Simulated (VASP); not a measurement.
# ZnIn16P16 (a cell with a defect) in VASP: single point with PBE

Aim: the single point of ZnIn16P16 (a cell with a defect) with PBE.

All numbers are computed with VASP 6.6.1; they aren't measurements. Logs are shortened: lines on timing, memory, paths and dates and some standing lists are left out, and cuts for length are marked.

## Step 1: The cell of the first run

The cell holds a defect, 33 atoms: a = 10.233 Å, b = 10.233 Å, c = 10.233 Å, α = 109.47°, β = 109.47°, γ = 109.47°.

## Step 2: Single point, PBE, collinear spin

Contents of INCAR:

```
PREC     = Accurate       # precision mode
ENCUT    = 400            # plane-wave cutoff, eV
EDIFF    = 1E-6           # SCF threshold, eV
ISMEAR   = -1             # smearing method
SIGMA    = 0.01           # smearing width, eV
LREAL    = Auto         
LASPH    = True           # aspherical terms in the spheres
NELM     = 200            # most SCF steps
ALGO     = Normal         # electronic algorithm
ISIF     = 2              # what is computed and relaxed
LWAVE    = False          # write WAVECAR
LCHARG   = False          # write CHGCAR
ISPIN    = 2              # spin polarisation
MAGMOM   = 0.01 0.01 0.01 0 0 0.01 0.01 0.01 0.01 0.01 0.01 0.01 0.01 0.01 0.01 0 0.04 0.02 0.02 0 0.04 0.02 0.02 0.02 0.02 0 0.02 0 0.02 0.02 0.02 0.04 0.11 # initial moments
LORBIT   = 11             # projections on sites
NUPDOWN  = 1.0            # fixed moment
GGA      = PE             # functional
NBANDS   = 176            # bands
NELECT   = 299.0        
GGA_COMPAT= False
```

Contents of KPOINTS:

```
Automatic mesh
0
Gamma
  1 1 1
```

Contents of POSCAR:

```
ZnIn16P16
1.0
   -5.9082634705      5.9082634705     -5.9082634705
    5.9082634705      5.9082634705      5.9082634705
    5.9082634705     -5.9082634705     -5.9082634705
In P Zn
16 16 1
Direct
    0.0001998637     -0.0009703139     -0.0038518843
    0.0001943322      0.2473572417      0.7449868267
    0.0002210112      0.5088800107      0.4998029258
    0.0001701421      0.7383866281      0.2210567693
    0.2787172705      0.0169714842      0.7783717664
    0.2453733971      0.2472955769      0.4998149424
    0.2461435631      0.4897309570      0.2446985157
    0.2554566652      0.7448301560      0.0007430744
    0.4965898553     -0.0011377174      0.4998186398
    0.4991529997      0.2437720626      0.2539759349
    0.5038481132      0.5026096830      0.0034511817
    0.5012727758      0.7448379350      0.7549297540
    0.7550447630      0.0021720216      0.2546455751
    0.7544566280      0.2438872991     -0.0011345664
    0.7449700768      0.4895989114      0.7455691585
    0.7220672732      0.7384476046      0.4998167405
    0.0003117638     -0.0054178770      0.7423187196
    0.0002234970      0.2578970948      0.4998140376
    0.0002992053      0.4973163917      0.2450240514
    0.0002279013      0.7454654336     -0.0184535278
    0.2426853351     -0.0055657128      0.4997508133
    0.2488845149      0.2435107081      0.2494543424
    0.2505850324      0.4938800887     -0.0011240836
    0.2550841130      0.7520531437      0.7545583141
    0.5011401926     -0.0052195778      0.2511313754
    0.5183214376      0.2635566900      0.0179235056
    0.4992544741      0.4938609805      0.7501745460
    0.4824401454      0.7454485066      0.4998121650
    0.7515156403     -0.0051706976      0.0007557236
    0.7498092976      0.2434853563      0.7485034939
    0.7453933372      0.4971101289      0.4997607750
    0.7578124775      0.7520283728      0.2572449297
    0.0005082249      0.7999581687      0.4996549345
```

Potentials or basis: VASP PAW PBE potentials, release 64 (In_d, P, Zn).

Run with:

```
> cat potpaw_PBE.64/In_d/POTCAR potpaw_PBE.64/P/POTCAR potpaw_PBE.64/Zn/POTCAR > POTCAR
> mpirun -np 1 vasp_gam > vasp.out
```

OUTCAR:

```text
PREC = Accurate
   ENCUT = 400
   EDIFF = 1E-6
   ISMEAR = -1
   LREAL = Auto
   LASPH = True
   NELM = 200
   ISIF = 2
   ISPIN = 2
   LORBIT = 11
   NUPDOWN = 1.0
   GGA = PE
   NELECT = 299.0

 ion  position               nearest neighbor table
   1  0.000  0.999  0.996-  29 2.55  22 2.55  20 2.55  17 2.58
   2  0.000  0.247  0.745-  18 2.55  30 2.56  23 2.56  17 2.58
   3  0.000  0.509  0.500-  18 2.57  31 2.57  24 2.57  19 2.57  33 2.98
   4  0.000  0.738  0.221-  20 2.48  19 2.56  32 2.67  21 2.67  33 2.71  15 3.98   8 3.98
   5  0.279  0.017  0.778-  26 2.48  24 2.56  17 2.67  21 2.67  33 2.71  10 3.98  14 3.98
   6  0.245  0.247  0.500-  18 2.55  27 2.56  22 2.56  21 2.58
   7  0.246  0.490  0.245-  19 2.54  23 2.55  22 2.55  28 2.56  16 3.98
   8  0.255  0.745  0.001-  24 2.54  25 2.55  23 2.55  20 2.56   4 3.98
   9  0.497  0.999  0.500-  30 2.55  25 2.55  28 2.55  21 2.58
  10  0.499  0.244  0.254-  31 2.54  22 2.55  25 2.55  26 2.56   5 3.98
  11  0.504  0.503  0.003-  23 2.55  27 2.55  26 2.55  32 2.58
  12  0.501  0.745  0.755-  24 2.54  29 2.55  27 2.55  28 2.56  16 3.98
  13  0.755  0.002  0.255-  18 2.55  29 2.56  25 2.56  32 2.58
  14  0.754  0.244  0.999-  19 2.54  30 2.55  29 2.55  26 2.56   5 3.98
  15  0.745  0.490  0.746-  31 2.54  27 2.55  30 2.55  20 2.56   4 3.98
  16  0.722  0.738  0.500-  28 2.48  31 2.56  17 2.67  32 2.67  33 2.71  12 3.98   7 3.98
  17  0.000  0.995  0.742-   2 2.58   1 2.58  33 2.62   5 2.67  16 2.67
  18  0.000  0.258  0.500-   6 2.55  13 2.55   2 2.55   3 2.57
  19  0.000  0.497  0.245-  14 2.54   7 2.54   4 2.56   3 2.57
  20  0.000  0.745  0.982-   4 2.48   1 2.55  15 2.56   8 2.56
  21  0.243  0.994  0.500-   6 2.58   9 2.58  33 2.61   5 2.67   4 2.67
  22  0.249  0.244  0.249-  10 2.55   7 2.55   1 2.55   6 2.56
  23  0.251  0.494  0.999-   7 2.55   8 2.55  11 2.55   2 2.56
  24  0.255  0.752  0.755-   8 2.54  12 2.54   5 2.56   3 2.57
  25  0.501  0.995  0.251-   8 2.55  10 2.55   9 2.55  13 2.56
  26  0.518  0.264  0.018-   5 2.48  11 2.55  14 2.56  10 2.56
  27  0.499  0.494  0.750-  15 2.55  12 2.55  11 2.55   6 2.56
  28  0.482  0.745  0.500-  16 2.48   9 2.55   7 2.56  12 2.56
  29  0.752  0.995  0.001-  12 2.55  14 2.55   1 2.55  13 2.56
  30  0.750  0.243  0.749-  14 2.55  15 2.55   9 2.55   2 2.56
  31  0.745  0.497  0.500-  15 2.54  10 2.54  16 2.56   3 2.57
  32  0.758  0.752  0.257-  13 2.58  11 2.58  33 2.61   4 2.67  16 2.67
  33  0.001  0.800  0.500-  21 2.61  32 2.61  17 2.62   4 2.71   5 2.71  16 2.71   3 2.98

  LATTYP: Found a body centered cubic cell.
 ALAT       =    11.8165269410

  Lattice vectors:

 A1 = (  -5.9082634705,   5.9082634705,  -5.9082634705)
 A2 = (   5.9082634705,   5.9082634705,   5.9082634705)
 A3 = (   5.9082634705,  -5.9082634705,  -5.9082634705)

Analysis of symmetry for initial positions (statically):
=====================================================================
 Subroutine PRICEL returns:
 Original cell was already a primitive cell.

 Routine SETGRP: Setting up the symmetry group for a
 body centered cubic supercell.

 Subroutine GETGRP returns: Found  1 space group operations
 (whereof  1 operations were pure point group operations)
 out of a pool of 48 trial point group operations.

The static configuration has the point symmetry C_1 .

Analysis of symmetry for dynamics (positions and initial velocities):
=====================================================================
 Subroutine PRICEL returns:
 Original cell was already a primitive cell.

 Routine SETGRP: Setting up the symmetry group for a
 body centered cubic supercell.

 Subroutine GETGRP returns: Found  1 space group operations
 (whereof  1 operations were pure point group operations)
 out of a pool of 48 trial point group operations.

The dynamic configuration has the point symmetry C_1 .

Analysis of structural, dynamic, and magnetic symmetry:
=====================================================================
 Subroutine PRICEL returns:
 Original cell was already a primitive cell.

 Routine SETGRP: Setting up the symmetry group for a
 body centered cubic supercell.

 Subroutine GETGRP returns: Found  1 space group operations
 (whereof  1 operations were pure point group operations)
 out of a pool of 48 trial point group operations.

The overall configuration has the point symmetry C_1 .

 Subroutine INISYM returns: Found  1 space group operations
 (whereof  1 operations are pure point group operations),
 and found     1 'primitive' translations

[... 124 lines left out ...]
   ISTART =      0    job   : 0-new  1-cont  2-samecut
   ICHARG =      2    charge: 1-file 2-atom 10-const
   ISPIN  =      2    spin polarized calculation?
   LNONCOLLINEAR =      F non collinear calculations
   LSORBIT =      F    spin-orbit coupling
   LASPH  =      T    aspherical Exc in radial PAW
   ENCUT  =  400.0 eV  29.40 Ry    5.42 a.u.  16.69 16.69 16.69*2*pi/ulx,y,z
   NELM   =    200;   NELMIN=  2; NELMDL= -5     # of ELM steps
   EDIFF  = 0.1E-05   stopping-criterion for ELM
   LREAL  =      T    real-space projection
   EDIFFG = 0.1E-04   stopping-criterion for IOM
   NSW    =      0    number of steps for IOM
   IBRION =     -1    ionic relax: 0-MD 1-quasi-New 2-CG
   NFREE  =      0    steps in history (QN), initial steepest desc. (CG)
   ISIF   =      2    stress and relaxation
   ISYM   =      2    0-nonsym 1-usesym 2-fastsym
   POTIM  = 0.5000    time-step for ionic-motion
   TEBEG  =    0.0;   TEEND  =   0.0 temperature during run
   PSTRESS=    0.0 pullay stress
   NELECT =     299.0000    total number of electrons
   NUPDOWN=       1.0000    fix difference up-down
   EMIN   =  10.00;   EMAX   =-10.00  energy-range for DOS
   EFERMI =   0.00;   METHOD = LEGACY
   ISMEAR =    -1;   SIGMA  =   0.01  broadening in eV -4-tet -1-fermi 0-gaus
   EFERMI_NEDOS =   21; number of points for ismear=-14 and -15
   IALGO  =     38    algorithm
   IMIX   =      4    mixing-type and parameters
     AMIX     =   0.40;   BMIX     =  1.00
     AMIX_MAG =   1.60;   BMIX_MAG =  1.00
  volume/ion in A,a.u.               =      25.00       168.70
  Fermi-wavevector in a.u.,A,eV,Ry     =   1.167218  2.205723 18.536554  1.362398
  Thomas-Fermi vector in A             =   2.303721
   LORBIT       =     11    0 simple, 1 ext, 2 COOP (PROOUT), +10 PAW based schemes
   GGA     = PE    functional components
   LHFCALC =     F    Hartree Fock is set to
   AEXX    =    0.0000 exact exchange contribution
   IVDW    =     0    specifies the selected vdW correction
   LEPSILON=     F    determine dielectric tensor
   LRPA    =     F    only Hartree local field effects (RPA)
 spin polarized calculation
  energy-cutoff  :      400.00
  volume of cell :      824.97
 maximum number of plane-waves:      7458
 NGX is ok and might be reduce to    70
   NGX = 33   NGY = 33   NGZ = 33

 number of electron     298.9999988 magnetization       0.9999736

 Free energy of the ion-electron system (eV)
  ---------------------------------------------------
  ext. energy  EPLUGINS =         0.00000000
  ---------------------------------------------------
  free energy    TOTEN  =      -136.35280514 eV

  energy without entropy =     -136.35280131  energy(sigma->0) =     -136.35280322

 E-fermi :   5.1981     XC(G=0):  -9.2616

 val. band max:        5.1565207759   @ k =   0.0000   0.0000   0.0000
 cond. band min:       5.3088662009   @ k =   0.0000   0.0000   0.0000
 fundamental gap:      0.1523454250
 Fermi energy:         5.4025574806

 spin component 1

 k-point     1 :       0.0000    0.0000    0.0000
  band No.  band energies     occupation
      1      -9.4619      1.00000
      2      -9.4384      1.00000
      3      -9.4374      1.00000
      4      -9.3987      1.00000
      5      -9.3984      1.00000
      6      -9.3683      1.00000
[... 153 lines left out ...]
    160       7.6661      0.00000
    161       7.8847      0.00000
 Fermi energy:         5.1980682566

 spin component 2

 k-point     1 :       0.0000    0.0000    0.0000
  band No.  band energies     occupation
      1      -9.4570      1.00000
      2      -9.4341      1.00000
      3      -9.4331      1.00000
      4      -9.3964      1.00000
      5      -9.3960      1.00000
      6      -9.3665      1.00000
[... 153 lines left out ...]
    160       7.7276      0.00000
    161       7.8995      0.00000
 [bands above 161 left out]

------------------------ aborting loop because EDIFF is reached ----------------------------------------

  FORCE on cell =-STRESS in cart. coord.  units (eV):
  Direction    XX          YY          ZZ          XY          YZ          ZX
  --------------------------------------------------------------------------------------
  -------------------------------------------------------------------------------------
  Total        6.0247747      6.0042558      6.0195486     -0.9303938     -0.9257177     -0.9440347
  in kB       11.7006999     11.6608502     11.6905504     -1.8069155     -1.7978339     -1.8334074
  external PRESSURE =      11.6840335 kB  Pullay stress =       0.0000000 kB

 VOLUME and BASIS-vectors are now :
 -----------------------------------------------------------------------------
  energy-cutoff  :      400.00
  volume of cell :      824.97
      direct lattice vectors                 reciprocal lattice vectors
    -5.908263470  5.908263470 -5.908263470     0.000000000  0.084627235 -0.084627235
     5.908263470  5.908263470  5.908263470     0.084627235  0.084627235  0.000000000
     5.908263470 -5.908263470 -5.908263470     0.084627235  0.000000000 -0.084627235

 POSITION                                       TOTAL-FORCE (eV/Angst)
 -----------------------------------------------------------------------------------
     11.78686      0.01821      0.01584         0.090144      0.048797      0.048424
      5.86188     -2.93898     -2.94127         0.138970     -0.010782     -0.011516
      5.95826      0.05494      0.05232        -0.011553     -0.013344     -0.012339
      5.66764      3.05753      3.05552        -0.067060      0.019377      0.018971
      3.05236     -2.85182     -6.14529         0.019880      0.020004     -0.067653
      2.96440     -0.04222     -2.94168        -0.011346      0.139336     -0.010955
[... 25 lines left out ...]
      1.48570      7.40067     -1.55404         0.033755      0.036878     -0.229409
      7.67545      1.77727      1.77127         0.124104      0.124732      0.124129
 -----------------------------------------------------------------------------------
    total drift:                                0.002498      0.005244      0.002762

  FREE ENERGIE OF THE ION-ELECTRON SYSTEM (eV)
  ---------------------------------------------------
  free  energy   TOTEN  =      -136.3528051418 eV

  energy  without entropy=     -136.3528013081  energy(sigma->0) =     -136.35280322

 total charge

# of ion       s       p       d       tot
------------------------------------------
    1        0.821   0.732   9.899  11.452
    2        0.820   0.726   9.898  11.444
    3        0.809   0.743   9.895  11.448
    4        0.822   0.728   9.902  11.452
    5        0.822   0.729   9.902  11.452
    6        0.820   0.726   9.898  11.444
[... 25 lines left out ...]
   32        1.030   1.472   0.000   2.503
   33        0.612   0.358   9.766  10.736
--------------------------------------------------
tot         30.098  36.063 168.166 234.327

 magnetization (x)

# of ion       s       p       d       tot
------------------------------------------
    1        0.013   0.001   0.002   0.016
    2        0.011   0.004   0.001   0.017
    3        0.003  -0.002   0.007   0.008
    4        0.001  -0.000   0.001   0.002
    5        0.001  -0.000   0.001   0.002
    6        0.011   0.004   0.001   0.017
[... 25 lines left out ...]
   32        0.015   0.016   0.000   0.031
   33        0.095   0.015  -0.002   0.108
--------------------------------------------------
tot          0.418   0.146   0.020   0.584
```

Run time: 8 min. Hardware: 1 thread of Intel Xeon (Emerald Rapids), shared host; peak memory 0.96 GiB.

What came out:

* Free energy: -136.3528 eV
* Largest force: 0.237 eV/Å
* Net moment: 1.00 μB per cell
* Site moments: In +0.02, +0.01, +0.00 (each value once); P +0.03, +0.02, +0.00 (each value once); Zn +0.11 μB
* Valence electrons inside the program's atomic spheres: In 11.45, 11.44, 11.47 (each value once); P 2.50, 2.52, 2.53 (each value once); Zn 10.74

Forces on the atoms (eV/Å):
```
In   0.090  0.049  0.048
In   0.139 -0.011 -0.012
In  -0.012 -0.013 -0.012
In  -0.067  0.019  0.019
In   0.020  0.020 -0.068
In  -0.011  0.139 -0.011
In  -0.090 -0.058  0.079
In  -0.057  0.079 -0.088
In   0.049  0.090  0.049
In   0.079 -0.089 -0.058
In   0.049  0.049  0.090
In   0.079 -0.059 -0.090
In  -0.011 -0.011  0.139
In  -0.089  0.079 -0.057
In  -0.058 -0.089  0.079
In   0.022 -0.070  0.021
P   -0.228  0.037  0.034
P    0.042  0.042  0.042
P   -0.053  0.075  0.074
P    0.003 -0.030 -0.030
P    0.035 -0.232  0.035
P   -0.010 -0.010 -0.067
P   -0.011 -0.067 -0.009
P    0.074  0.075 -0.053
P   -0.066 -0.009 -0.011
P   -0.031 -0.030  0.003
P   -0.066 -0.010 -0.009
P   -0.030  0.004 -0.030
P   -0.010 -0.067 -0.011
P   -0.011 -0.009 -0.067
P    0.074 -0.054  0.074
P    0.034  0.037 -0.229
Zn   0.124  0.125  0.124
```

Caveat: the k points lie up to 0.75 Å⁻¹ apart; the cell carries a net charge on a neutralising background, which shifts energy and pressure; the cell is charged against a uniform background, so pressure and absolute levels hang on convention; spin-orbit coupling is left out, which moves the levels of the heavy elements; the total moment is fixed, so each spin has its own Fermi level and the state may be an excited one.
